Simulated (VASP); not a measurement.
# Eu2O (antifluorite type) (Fm-3m) in VASP: single point with PBE

Aim: the single point of Eu2O (antifluorite type) with PBE.

Program: VASP 6.6.1. These are calculated values, not measurements. Logs are shortened: lines on timing, memory, paths and dates and some standing lists are left out, and cuts for length are marked.

## 1. The cell of the first run

It takes space group Fm-3m (No. 225, cubic). Conventional cell: a = 5.925 Å, b = 5.925 Å, c = 5.925 Å, α = 90.00°, β = 90.00°, γ = 90.00°. Within 3.4 Å of Eu (site symmetry -43m) lie 4 O at 2.57 Å and 6 Eu at 2.96 Å. O (site symmetry m-3m) has 8 Eu at 2.57 Å within 3.4 Å.

## 2. Single point, PBE

INCAR reads:

```
SYSTEM = Eu2O
PREC = Accurate ; ENCUT = 800
EDIFF = 1E-6 ; ISMEAR = -1
SIGMA = 0.06122561905347299 ; LREAL = .False.
LASPH = .True. ; NELM = 300
ALGO = All ; ISIF = 2
LWAVE = .False. ; LCHARG = .False.
GGA = PE ; NBANDS = 27
GGA_COMPAT = .False. ; LMAXMIX = 6
ISEARCH = 1 ; KPAR = 4
```

KPOINTS reads:

```
regular mesh
0
Gamma
  16 16 16
  0 0 0
```

POSCAR reads:

```
Eu2O
1.0
    0.0000000000      2.9624532103      2.9624532103
    2.9624532103      0.0000000000      2.9624532103
    2.9624532103      2.9624532103      0.0000000000
Eu O
2 1
Direct
    0.2500000000      0.2500000000      0.2500000000
    0.7500000000      0.7500000000      0.7500000000
    0.0000000000      0.0000000000      0.0000000000
```

Potentials or basis: VASP PAW PBE potentials, release 64 (Eu, O).

Command:

```
$ cat potpaw_PBE.64/Eu/POTCAR potpaw_PBE.64/O/POTCAR > POTCAR
$ mpirun -np 4 vasp_std > vasp.out
```

OUTCAR:

```text
SYSTEM = Eu2O
   PREC = Accurate
   ENCUT = 800
   EDIFF = 1E-6
   ISMEAR = -1
   LREAL = .False.
   LASPH = .True.
   NELM = 300
   ISIF = 2
   GGA = PE

 ion  position               nearest neighbor table
   1  0.250  0.250  0.250-   3 2.57   3 2.57   3 2.57   3 2.57   2 2.96   2 2.96   2 2.96   2 2.96
                             2 2.96   2 2.96
   2  0.750  0.750  0.750-   3 2.57   3 2.57   3 2.57   3 2.57   1 2.96   1 2.96   1 2.96   1 2.96
                             1 2.96   1 2.96
   3  0.000  0.000  0.000-   2 2.57   2 2.57   2 2.57   1 2.57   2 2.57   1 2.57   1 2.57   1 2.57

  LATTYP: Found a face centered cubic cell.
 ALAT       =     5.9249064206

  Lattice vectors:

 A1 = (   0.0000000000,   2.9624532103,   2.9624532103)
 A2 = (   2.9624532103,   0.0000000000,   2.9624532103)
 A3 = (   2.9624532103,   2.9624532103,   0.0000000000)

Analysis of symmetry for initial positions (statically):
=====================================================================
 Subroutine PRICEL returns:
 Original cell was already a primitive cell.

 Routine SETGRP: Setting up the symmetry group for a
 face centered cubic supercell.

 Subroutine GETGRP returns: Found 48 space group operations
 (whereof 48 operations were pure point group operations)
 out of a pool of 48 trial point group operations.

The static configuration has the point symmetry O_h .

Analysis of symmetry for dynamics (positions and initial velocities):
=====================================================================
 Subroutine PRICEL returns:
 Original cell was already a primitive cell.

 Routine SETGRP: Setting up the symmetry group for a
 face centered cubic supercell.

 Subroutine GETGRP returns: Found 48 space group operations
 (whereof 48 operations were pure point group operations)
 out of a pool of 48 trial point group operations.

The dynamic configuration has the point symmetry O_h .

 Subroutine INISYM returns: Found 48 space group operations
 (whereof 48 operations are pure point group operations),
 and found     1 'primitive' translations

----------------------------------------------------------------------------------------

                                     Primitive cell

  volume of cell :      51.9977

  direct lattice vectors                    reciprocal lattice vectors
     0.000000000  2.962453210  2.962453210    -0.168779037  0.168779037  0.168779037
     2.962453210  0.000000000  2.962453210     0.168779037 -0.168779037  0.168779037
     2.962453210  2.962453210  0.000000000     0.168779037  0.168779037 -0.168779037

  length of vectors
     4.189541508  4.189541508  4.189541508     0.292333867  0.292333867  0.292333867

  position of ions in fractional coordinates (direct lattice)
     0.250000000  0.250000000  0.250000000
     0.750000000  0.750000000  0.750000000
     0.000000000  0.000000000  0.000000000

  ion indices of the primitive-cell ions
   primitive index   ion index
                 1           1
                 2           2
                 3           3

----------------------------------------------------------------------------------------

 KPOINTS: regular mesh

Automatic generation of k-mesh.
 Grid dimensions read from file:
 generate k-points for:   16   16   16

 Generating k-lattice:

  Cartesian coordinates                     Fractional coordinates (reciprocal lattice)
    -0.010548690  0.010548690  0.010548690     0.062500000  0.000000000  0.000000000
     0.010548690 -0.010548690  0.010548690     0.000000000  0.062500000  0.000000000
     0.010548690  0.010548690 -0.010548690     0.000000000  0.000000000  0.062500000

  Length of vectors
     0.018270867  0.018270867  0.018270867

  Shift w.r.t. Gamma in fractional coordinates (k-lattice)
     0.000000000  0.000000000  0.000000000

 Subroutine IBZKPT returns following result:
 ===========================================

 Found    145 irreducible k-points:

 Following reciprocal coordinates:
            Coordinates               Weight
  0.000000  0.000000  0.000000      1.000000
  0.062500  0.000000  0.000000      8.000000
  0.125000  0.000000  0.000000      8.000000
  0.187500  0.000000  0.000000      8.000000
  0.250000  0.000000  0.000000      8.000000
  0.312500  0.000000  0.000000      8.000000
[... 16 lines left out ...]
 -0.125000  0.062500  0.000000     24.000000
 -0.062500  0.062500  0.000000     12.000000
 [... further k-points ...]
   k-points           NKPTS =    145   k-points in BZ     NKDIM =    145   number of bands    NBANDS=     27
   number of dos      NEDOS =    301   number of ions     NIONS =      3
   total plane-waves  NPLWV =  64000
   dimension x,y,z NGX =    40 NGY =   40 NGZ =   40
   dimension x,y,z NGXF=    80 NGYF=   80 NGZF=   80
   ions per type =               2   1
   NGX,Y,Z   is equivalent  to a cutoff of  15.87, 15.87, 15.87 a.u.
   NGXF,Y,Z  is equivalent  to a cutoff of  31.74, 31.74, 31.74 a.u.
 SYSTEM =  Eu2O
   PREC   = accura    normal or accurate (medium, high low for compatibility)
   ISTART =      0    job   : 0-new  1-cont  2-samecut
   ICHARG =      2    charge: 1-file 2-atom 10-const
   ISPIN  =      1    spin polarized calculation?
   LNONCOLLINEAR =      F non collinear calculations
   LSORBIT =      F    spin-orbit coupling
   LASPH  =      T    aspherical Exc in radial PAW
   ENCUT  =  800.0 eV  58.80 Ry    7.67 a.u.   9.66  9.66  9.66*2*pi/ulx,y,z
   NELM   =    300;   NELMIN=  2; NELMDL= -5     # of ELM steps
   EDIFF  = 0.1E-05   stopping-criterion for ELM
   LREAL  =      F    real-space projection
   EDIFFG = 0.1E-04   stopping-criterion for IOM
   NSW    =      0    number of steps for IOM
   IBRION =     -1    ionic relax: 0-MD 1-quasi-New 2-CG
   NFREE  =      0    steps in history (QN), initial steepest desc. (CG)
   ISIF   =      2    stress and relaxation
   ISYM   =      2    0-nonsym 1-usesym 2-fastsym
   POTIM  = 0.5000    time-step for ionic-motion
   TEBEG  =    0.0;   TEEND  =   0.0 temperature during run
   PSTRESS=    0.0 pullay stress
   NELECT =      40.0000    total number of electrons
   NUPDOWN=      -1.0000    fix difference up-down
   EMIN   =  10.00;   EMAX   =-10.00  energy-range for DOS
   EFERMI =   0.00;   METHOD = LEGACY
   ISMEAR =    -1;   SIGMA  =   0.06  broadening in eV -4-tet -1-fermi 0-gaus
   EFERMI_NEDOS =   21; number of points for ismear=-14 and -15
   IALGO  =     58    algorithm
   IMIX   =      4    mixing-type and parameters
     AMIX     =   0.40;   BMIX     =  1.00
     AMIX_MAG =   1.60;   BMIX_MAG =  1.00
  volume/ion in A,a.u.               =      17.33       116.97
  Fermi-wavevector in a.u.,A,eV,Ry     =   1.500030  2.834646 30.614340  2.250091
  Thomas-Fermi vector in A             =   2.611583
   LORBIT       =      0    0 simple, 1 ext, 2 COOP (PROOUT), +10 PAW based schemes
   GGA     = PE    functional components
   LHFCALC =     F    Hartree Fock is set to
   AEXX    =    0.0000 exact exchange contribution
   IVDW    =     0    specifies the selected vdW correction
   LEPSILON=     F    determine dielectric tensor
   LRPA    =     F    only Hartree local field effects (RPA)
 non-spin polarized calculation
  energy-cutoff  :      800.00
  volume of cell :       52.00
 maximum number of plane-waves:      2709
   NGX = 19   NGY = 19   NGZ = 19

 number of electron      40.0000002 magnetization

 Free energy of the ion-electron system (eV)
  ---------------------------------------------------
  ext. energy  EPLUGINS =         0.00000000
  ---------------------------------------------------
  free energy    TOTEN  =       -18.33535538 eV

  energy without entropy =      -17.76349023  energy(sigma->0) =      -18.04942281

 E-fermi :   5.4485     XC(G=0): -11.8433

 val. band max:        5.4478625501   @ k =  -0.1875   0.1875   0.0000
 cond. band min:       5.4484496752   @ k =   0.4375   0.1250   0.0000
 fundamental gap:      0.0005871251
 Fermi energy:         5.4485032040

 k-point     1 :       0.0000    0.0000    0.0000
  band No.  band energies     occupation
      1     -35.8381      2.00000
      2     -34.9979      2.00000
      3     -15.2183      2.00000
      4     -15.2183      2.00000
      5     -15.2183      2.00000
      6     -13.8926      2.00000
[... 19 lines left out ...]
     26       5.6953      0.03464
     27       5.6970      0.03370

 k-point     2 :       0.0625    0.0000    0.0000
  band No.  band energies     occupation
      1     -35.8299      2.00000
      2     -35.0059      2.00000
      3     -15.2136      2.00000
      4     -15.2070      2.00000
      5     -15.2070      2.00000
      6     -14.0977      2.00000
[... 19 lines left out ...]
     26       5.6958      0.03432
     27       5.7024      0.03089

 k-point     3 :       0.1250    0.0000    0.0000
  band No.  band energies     occupation
      1     -35.8057      2.00000
      2     -35.0295      2.00000
      3     -15.2080      2.00000
      4     -15.1731      2.00000
      5     -15.1731      2.00000
      6     -14.3872      2.00000
[... 19 lines left out ...]
     26       5.6872      0.03940
     27       5.7224      0.02236

 k-point     4 :       0.1875    0.0000    0.0000
  band No.  band energies     occupation
      1     -35.7664      2.00000
      2     -35.0678      2.00000
      3     -15.2341      2.00000
      4     -15.1168      2.00000
      5     -15.1168      2.00000
      6     -14.6188      2.00000
[... 19 lines left out ...]
     26       5.6697      0.05213
     27       5.8197      0.00461
[... 516 lines left out ...]
      4     -15.0709      2.00000
      5     -14.9903      2.00000
      6     -14.7415      2.00000
[... 19 lines left out ...]
     26       5.6684      0.05316
     27       5.8113      0.00528

 k-point    23 :      -0.1250    0.0625    0.0000
  band No.  band energies     occupation
      1     -35.7875      2.00000
      2     -35.0471      2.00000
      3     -15.3000      2.00000
      4     -15.1186      2.00000
      5     -15.0829      2.00000
      6     -14.5570      2.00000
[... 19 lines left out ...]
     26       5.6839      0.04155
     27       5.7276      0.02057

 k-point    24 :      -0.0625    0.0625    0.0000
  band No.  band energies     occupation
      1     -35.8165      2.00000
      2     -35.0189      2.00000
      3     -15.2575      2.00000
      4     -15.1708      2.00000
      5     -15.1556      2.00000
      6     -14.3009      2.00000
[... 19 lines left out ...]
     26       5.6931      0.03584
     27       5.7076      0.02840

 [... further k-points ...]

------------------------ aborting loop because EDIFF is reached ----------------------------------------

  FORCE on cell =-STRESS in cart. coord.  units (eV):
  Direction    XX          YY          ZZ          XY          YZ          ZX
  --------------------------------------------------------------------------------------
  -------------------------------------------------------------------------------------
  Total       -0.8975768     -0.8975768     -0.8975768      0.0000000      0.0000000     -0.0000000
  in kB      -27.6565298    -27.6565298    -27.6565298      0.0000000      0.0000000     -0.0000000
  external PRESSURE =     -27.6565298 kB  Pullay stress =       0.0000000 kB

 VOLUME and BASIS-vectors are now :
 -----------------------------------------------------------------------------
  energy-cutoff  :      800.00
  volume of cell :       52.00
      direct lattice vectors                 reciprocal lattice vectors
     0.000000000  2.962453210  2.962453210    -0.168779037  0.168779037  0.168779037
     2.962453210  0.000000000  2.962453210     0.168779037 -0.168779037  0.168779037
     2.962453210  2.962453210  0.000000000     0.168779037  0.168779037 -0.168779037

 POSITION                                       TOTAL-FORCE (eV/Angst)
 -----------------------------------------------------------------------------------
      1.48123      1.48123      1.48123         0.000000      0.000000      0.000000
      4.44368      4.44368      4.44368        -0.000000     -0.000000     -0.000000
      0.00000      0.00000      0.00000         0.000000      0.000000      0.000000
 -----------------------------------------------------------------------------------
    total drift:                               -0.000000     -0.000000      0.000000

  FREE ENERGIE OF THE ION-ELECTRON SYSTEM (eV)
  ---------------------------------------------------
  free  energy   TOTEN  =       -18.3353553824 eV

  energy  without entropy=      -17.7634717020  energy(sigma->0) =      -18.04941354
```

Wall time 15 min (4 MPI ranks of Intel Xeon Platinum 8375C at 2.90GHz (Ice Lake), shared host); peak memory 0.87 GiB.

Results:

```yaml
Free_energy: -18.3354 eV
Pressure: -2.8 GPa
Band_gap_on_the_k_mesh: zero (bands 20 and 21 overlap by 0.09 eV)
```

Caveat: spin-orbit coupling is left out, which moves the levels of the heavy elements; the run has no spin polarisation; semilocal functionals describe open f shells poorly, which spoils levels, moments and volumes.
